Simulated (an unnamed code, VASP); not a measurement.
## Co: VASP beside the unnamed code

```
CELL_PARAMETERS angstrom
0.00000 2.55611 2.55611
2.55611 0.00000 2.55611
2.55611 2.55611 0.00000
ATOMIC_POSITIONS crystal
Co 0.00000 0.00000 0.00000
Co 0.25000 0.25000 0.25000
```

Change from the starting cell: volume scaled by 1.02.

Alike in both runs: task single point; functional PBE; k mesh 12 × 12 × 12; occupations fermi-dirac, width 0.05 eV; collinear spin.

```csv
,VASP,unnamed code
version,VASP 6.6.1,unnamed code
potentials or method,"VASP PAW PBE potentials, release 64 (Co), cutoff 520 eV","all-electron LAPW, scalar-relativistic"
```

|  | VASP | unnamed code | unnamed code less VASP |
| --- | --- | --- | --- |
| pressure (GPa) | -2.5 | -1.9 | +0.54 |
| net moment per atom (μB) | 1.73 | 1.73 | +0.006 |
| size of the moment on the site where the two differ most (μB) | 1.73 | 1.77 | +0.049 |

Site moments also hang on the region over which each program counts them. The unnamed code ran all-electron here, and VASP with PAW potentials.

Time and hardware:

|  | VASP | unnamed code |
| --- | --- | --- |
| wall time | not given | 54 s |
| run on | 1 core | 1 thread |
| processor | Intel Xeon 6975P-C (Granite Rapids) | not recorded |
| launch command | `mpirun -np 1 vasp_std > vasp.out` | `dft run input.yaml --threads 1 --pin off --max-ram 3072MiB --backend cpu --events-out ev --progress --plain --runs-dir out` |

Each run was timed once on a host shared with other jobs, which can slow it. A run may also have computed things that aren't shown. The unnamed code was a development build.
